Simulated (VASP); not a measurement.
Crystal: NaI.

```xyz
2
Lattice="4.0405 0.0000 0.0000 0.0000 4.0405 0.0000 0.0000 0.0000 4.0405" Properties=species:S:1:pos:R:3 pbc="T T T"
Na    0.0000    0.0000    0.0000
I     2.0203    2.0203    2.0203
```

Base run:

```yaml
Program: VASP 6.6.1
Functional: r2SCAN
Potentials_or_basis: VASP PAW PBE potentials, release 64 (Na_pv, I)
Cutoff: 550 eV
k_mesh: 4 × 4 × 4
Occupations: gaussian, width 0.01 eV
Spin: no spin polarisation
```

Its results: band gap on the k mesh 3.06 eV (least direct gap 3.35 eV); pressure 0.1 GPa.

Q: After a change of settings the same cell gave: band gap on the k mesh 3.26 eV (least direct gap 3.74 eV); pressure 0.1 GPa. Which change was it?
A. functional from r2SCAN to PBE; cutoff from 550 eV to 500 eV; k mesh from 4 × 4 × 4 to 2 × 2 × 2
B. functional from r2SCAN to PBEsol; cutoff from 550 eV to 500 eV; k mesh from 4 × 4 × 4, through Γ to 4 × 4 × 4, shifted
C. functional from r2SCAN to PBE-based global hybrid with 15 % exact exchange; cutoff from 550 eV to 400 eV
D. functional from r2SCAN to PBEsol; cutoff from 550 eV to 500 eV; k mesh from 4 × 4 × 4 to 3 × 3 × 3

A: C.

Caveats: the structure was generated, so it needn't be the stable form of NaI; the PAW data sets were made with another functional, which shifts forces and pressure a little; spin-orbit coupling is left out, which moves the levels of the heavy elements.

Run times: 8 timed runs behind this (inputs of 2 atoms) took 4.2 s to 3.3 min of wall time each (median 17 s), on one MPI rank of Intel Xeon Platinum 8259CL (Skylake/Cascade Lake). Of these: PBEsol single point (3 runs), 4.2 to 6.9 s each; PBE single point, 5.1 s; r2SCAN single point, 26 s. Launch command: `mpirun -np 1 vasp_std > vasp.out`. This isn't a like-for-like benchmark. The hosts were shared with other jobs, which can slow a run.
